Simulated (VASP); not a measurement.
# MoH5 (P4mm) in VASP: relaxation of cell and atoms with PBE

Aim: the relaxation of cell and atoms of MoH5 with PBE.

Everything below comes from runs of VASP 6.6.1. Logs are shortened: lines on timing, memory, paths and dates and some standing lists are left out, and cuts for length are marked.

### 1 The cell of the first run

The structure is tetragonal, space group P4mm (No. 99). Conventional cell: a = 2.727 Å, b = 2.727 Å, c = 7.726 Å, α = 90.00°, β = 90.00°, γ = 90.00°. Within 1.0 Å of H (site symmetry m) lie 1 H at 0.73 Å. Within 2.2 Å of H (site symmetry 4mm) lie 1 Mo at 1.67 Å. Within 2.2 Å of Mo (site symmetry 4mm) lie 1 H at 1.67 Å.

The cell was generated, and may not be a known phase.

### 2 Relaxation of cell and atoms, PBE

Input file INCAR:

```
SYSTEM = MoH5
PREC = Accurate
ENCUT = 600
EDIFF = 1E-6
ISMEAR = 0
SIGMA = 0.1
LREAL = .False.
LASPH = .True.
NELM = 80
ALGO = Normal
ISIF = 3
LWAVE = .False.
LCHARG = .False.
GGA = PE
IBRION = 2
NSW = 100
EDIFFG = -0.01
```

Input file KPOINTS:

```
regular mesh
0
Gamma
  14 14 6
  0 0 0
```

Input file POSCAR:

```
MoH5
1.0
    2.7271296208      0.0000000000      0.0000000000
    0.0000000000      2.7271296208      0.0000000000
    0.0000000000      0.0000000000      7.7260105327
H Mo
5 1
Direct
    0.3652841203      0.0000000000      0.5325391083
    0.6347158797      0.0000000000      0.5325391083
    0.0000000000      0.3652841203      0.5325391083
    0.0000000000      0.6347158797      0.5325391083
    0.5000000000      0.5000000000      0.8494007898
    0.5000000000      0.5000000000      0.0659111769
```

Potentials or basis: VASP PAW PBE potentials, release 64 (H, Mo_sv).

Command:

```
cat potpaw_PBE.64/H/POTCAR potpaw_PBE.64/Mo_sv/POTCAR > POTCAR
mpirun -np 1 vasp_std > vasp.out
```

OUTCAR:

```text
SYSTEM = MoH5
   PREC = Accurate
   ENCUT = 600
   EDIFF = 1E-6
   ISMEAR = 0
   LREAL = .False.
   LASPH = .True.
   NELM = 80
   ISIF = 3
   GGA = PE
   IBRION = 2
   NSW = 100
   EDIFFG = -0.01

 ion  position               nearest neighbor table
   1  0.365  0.000  0.533-   2 0.73
   2  0.635  0.000  0.533-   1 0.73
   3  0.000  0.365  0.533-   4 0.73
   4  0.000  0.635  0.533-   3 0.73
   5  0.500  0.500  0.849-   6 1.67
   6  0.500  0.500  0.066-   5 1.67

  LATTYP: Found a simple tetragonal cell.
 ALAT       =     2.7271296208
 C/A-ratio  =     2.8330191839

  Lattice vectors:

 A1 = (   2.7271296208,   0.0000000000,   0.0000000000)
 A2 = (   0.0000000000,   2.7271296208,   0.0000000000)
 A3 = (   0.0000000000,   0.0000000000,   7.7260105327)

Analysis of symmetry for initial positions (statically):
=====================================================================
 Subroutine PRICEL returns:
 Original cell was already a primitive cell.

 Routine SETGRP: Setting up the symmetry group for a
 simple tetragonal supercell.

 Subroutine GETGRP returns: Found  8 space group operations
 (whereof  8 operations were pure point group operations)
 out of a pool of 16 trial point group operations.

The static configuration has the point symmetry C_4v.

Analysis of symmetry for dynamics (positions and initial velocities):
=====================================================================
 Subroutine PRICEL returns:
 Original cell was already a primitive cell.

 Routine SETGRP: Setting up the symmetry group for a
 simple tetragonal supercell.

 Subroutine GETGRP returns: Found  8 space group operations
 (whereof  8 operations were pure point group operations)
 out of a pool of 16 trial point group operations.

The dynamic configuration has the point symmetry C_4v.

 Subroutine INISYM returns: Found  8 space group operations
 (whereof  8 operations are pure point group operations),
 and found     1 'primitive' translations

----------------------------------------------------------------------------------------

                                     Primitive cell

  volume of cell :      57.4602

  direct lattice vectors                    reciprocal lattice vectors
     2.727129621  0.000000000  0.000000000     0.366685908  0.000000000  0.000000000
     0.000000000  2.727129621  0.000000000     0.000000000  0.366685908  0.000000000
     0.000000000  0.000000000  7.726010533     0.000000000  0.000000000  0.129432907

  length of vectors
     2.727129621  2.727129621  7.726010533     0.366685908  0.366685908  0.129432907

[... 111 lines left out ...]
  Thomas-Fermi vector in A             =   2.268763
   LORBIT       =      0    0 simple, 1 ext, 2 COOP (PROOUT), +10 PAW based schemes
   GGA     = PE    functional components
   LHFCALC =     F    Hartree Fock is set to
   AEXX    =    0.0000 exact exchange contribution
   IVDW    =     0    specifies the selected vdW correction
   LEPSILON=     F    determine dielectric tensor
   LRPA    =     F    only Hartree local field effects (RPA)
 conjugate gradient relaxation of ions
 non-spin polarized calculation
 Gauss-broadening in eV      SIGMA  =   0.10
  energy-cutoff  :      600.00
  volume of cell :       57.46
 maximum number of plane-waves:      1959
 NGX is ok and might be reduce to    24

--------------------------------------- Ionic step        1  -------------------------------------------

 number of electron      19.0000001 magnetization

 Free energy of the ion-electron system (eV)
  ---------------------------------------------------
  ext. energy  EPLUGINS =         0.00000000
  ---------------------------------------------------
  free energy    TOTEN  =       -23.67621899 eV

  energy without entropy =      -23.66336870  energy(sigma->0) =      -23.66979385

------------------------ aborting loop because EDIFF is reached ----------------------------------------

  FORCE on cell =-STRESS in cart. coord.  units (eV):
  Direction    XX          YY          ZZ          XY          YZ          ZX
  --------------------------------------------------------------------------------------
  -------------------------------------------------------------------------------------
  Total        0.1313358      0.1313358     -0.1116133      0.0000000      0.0000000      0.0000000
  in kB        3.6620708      3.6620708     -3.1121429      0.0000000      0.0000000      0.0000000
  external PRESSURE =       1.4039996 kB  Pullay stress =       0.0000000 kB
[... 227 lines left out ...]
--------------------------------------- Ionic step        7  -------------------------------------------

 number of electron      19.0000000 magnetization

 Free energy of the ion-electron system (eV)
  ---------------------------------------------------
  ext. energy  EPLUGINS =         0.00000000
  ---------------------------------------------------
  free energy    TOTEN  =       -23.67748511 eV

  energy without entropy =      -23.66450457  energy(sigma->0) =      -23.67099484

 E-fermi :   1.0871     XC(G=0):  -8.4539

 val. band max:        1.0770088029   @ k =   0.1429   0.0714   0.0000
 cond. band min:       1.0994987026   @ k =   0.5000   0.2143   0.5000
 fundamental gap:      0.0224898997
 Fermi energy:         1.0871446172

 k-point     1 :       0.0000    0.0000    0.0000
  band No.  band energies     occupation
      1     -59.4502      2.00000
      2     -33.5087      2.00000
      3     -33.0391      2.00000
      4     -33.0391      2.00000
      5      -9.9353      2.00000
      6      -3.3051      2.00000
      7      -2.2549      2.00000
      8      -1.5146      2.00000
      9       1.2250      0.05117
     10       1.3754      0.00005
     11       3.3655      0.00000
     12       3.3655      0.00000
     13       4.7275      0.00000
[... 354 lines left out ...]
  band No.  band energies     occupation
      1     -59.3229      2.00000
      2     -33.7355      2.00000
      3     -33.3884      2.00000
      4     -33.3228      2.00000
      5      -7.0341      2.00000
      6      -2.9472      2.00000
      7      -1.4092      2.00000
      8      -0.1989      2.00000
      9       0.2068      2.00000
     10       1.1472      0.39534
     11       1.9436      0.00000
     12       3.7659      0.00000
     13       5.1069      0.00000

 [... further k-points ...]

------------------------ aborting loop because EDIFF is reached ----------------------------------------

  FORCE on cell =-STRESS in cart. coord.  units (eV):
  Direction    XX          YY          ZZ          XY          YZ          ZX
  --------------------------------------------------------------------------------------
  -------------------------------------------------------------------------------------
  Total        0.0049912      0.0049912      0.0097582      0.0000000      0.0000000      0.0000000
  in kB        0.1379480      0.1379480      0.2696977      0.0000000      0.0000000      0.0000000
  external PRESSURE =       0.1818645 kB  Pullay stress =       0.0000000 kB
[... 21 lines left out ...]
  FREE ENERGIE OF THE ION-ELECTRON SYSTEM (eV)
  ---------------------------------------------------
  free  energy   TOTEN  =       -23.6774851064 eV

  energy  without entropy=      -23.6645045675  energy(sigma->0) =      -23.67099484

 reached required accuracy - stopping structural energy minimisation
```

OSZICAR:

```text
N       E                     dE             d eps       ncg     rms          rms(c)
DAV:   1     0.125770024326E+03    0.12577E+03   -0.11604E+04  4128   0.142E+03
DAV:   2    -0.213503532945E+02   -0.14712E+03   -0.14410E+03  4524   0.339E+02
DAV:   3    -0.256604493508E+02   -0.43101E+01   -0.42164E+01  4794   0.571E+01
DAV:   4    -0.257013987027E+02   -0.40949E-01   -0.40886E-01  4198   0.559E+00
[... 49 lines left out ...]
DAV:   1    -0.236777935485E+02   -0.32689E-03   -0.89792E-03  3874   0.113E+00    0.138E-01
DAV:   2    -0.236775404953E+02    0.25305E-03   -0.12352E-03  3869   0.323E-01    0.415E-02
DAV:   3    -0.236774931937E+02    0.47302E-04   -0.63127E-05  4084   0.529E-02    0.186E-02
DAV:   4    -0.236774859254E+02    0.72684E-05   -0.29828E-05  4009   0.492E-02    0.126E-02
DAV:   5    -0.236774851064E+02    0.81894E-06   -0.21962E-06  3992   0.128E-02
   7 F= -.23677485E+02 E0= -.23670995E+02  d E =-.327194E-03
```

CONTCAR:

```text
MoH5
   1.00000000000000
     2.7395213061031392    0.0000000000000000   -0.0000000000000000
     0.0000000000000000    2.7395213061031392    0.0000000000000000
    -0.0000000000000000    0.0000000000000000    7.7241694202128093
  H               Mo
     5     1
Direct
     0.3663963928079740    0.0000000000000000    0.5325042956618623
     0.6336036071920260    0.0000000000000000    0.5325042956618623
     0.0000000000000000    0.3663963928079740    0.5325042956618623
     0.0000000000000000    0.6336036071920260    0.5325042956618623
     0.5000000000000000    0.5000000000000000    0.8498027081130575
     0.5000000000000000    0.5000000000000000    0.0656485091394962

  0.00000000E+00  0.00000000E+00  0.00000000E+00
  0.00000000E+00  0.00000000E+00  0.00000000E+00
  0.00000000E+00  0.00000000E+00  0.00000000E+00
  0.00000000E+00  0.00000000E+00  0.00000000E+00
  0.00000000E+00  0.00000000E+00  0.00000000E+00
  0.00000000E+00  0.00000000E+00  0.00000000E+00
```

Wall time 3 min (1 thread of Intel Xeon Platinum 8488C (Sapphire Rapids), shared host); peak memory 0.3 GiB.

Results:

```yaml
Free_energy: -23.6775 eV
Relaxed_volume: 9.66 Å³/atom
Relaxed_cell: a = 2.740 Å, b = 2.740 Å, c = 7.724 Å, α = 90.00°, β = 90.00°, γ = 90.00°
Space_group_after_relaxing_to_0.1_Å: P4mm (No. 99)
Energy_gained_by_relaxing: 0.2 meV/atom
Ionic_steps: 7
Pressure_after_relaxing: 0.0 GPa
Largest_force_after_relaxing: 0.007 eV/Å
Band_gap_on_the_k_mesh: zero (an odd number of electrons rules out a gap without spin polarisation)
```

Forces in eV/Å, atoms in the order of the input:
```
H    0.000  0.000 -0.002
H    0.000  0.000 -0.002
H    0.000  0.000 -0.002
H    0.000  0.000 -0.002
H    0.000  0.000  0.007
Mo   0.000  0.000  0.002
```

The path:
| step | energy change (eV) | largest force (eV/Å) | pressure (GPa) | volume (Å³) |
| --- | --- | --- | --- | --- |
| 1 | 0.0000 | 0.0790 | 0.14 | 57.46 |
| 2 | -0.0001 | 0.1323 | 0.55 | 57.53 |
| 3 | -0.0005 | 0.0358 | 0.36 | 57.50 |
| 4 | -0.0009 | 0.0586 | 0.24 | 57.69 |
| 5 | -0.0009 | 0.0570 | 0.22 | 57.69 |
| 6 | -0.0012 | 0.0145 | 0.07 | 57.90 |
| 7 | -0.0013 | 0.0071 | 0.02 | 57.97 |

Final structure:
```xyz
6
Lattice="2.7395 0.0000 0.0000 0.0000 2.7395 0.0000 0.0000 0.0000 7.7242" Properties=species:S:1:pos:R:3 pbc="T T T"
H     1.0038    0.0000    4.1132
H     1.7358    0.0000    4.1132
H     0.0000    1.0038    4.1132
H     0.0000    1.7358    4.1132
H     1.3698    1.3698    6.5640
Mo    1.3698    1.3698    0.5071
```

Caveat: an odd number of electrons without spin polarisation forces a metal; a magnetic or distorted state may lie lower.

The gap in the log of VASP goes by the Fermi energy; the results here count the filled bands.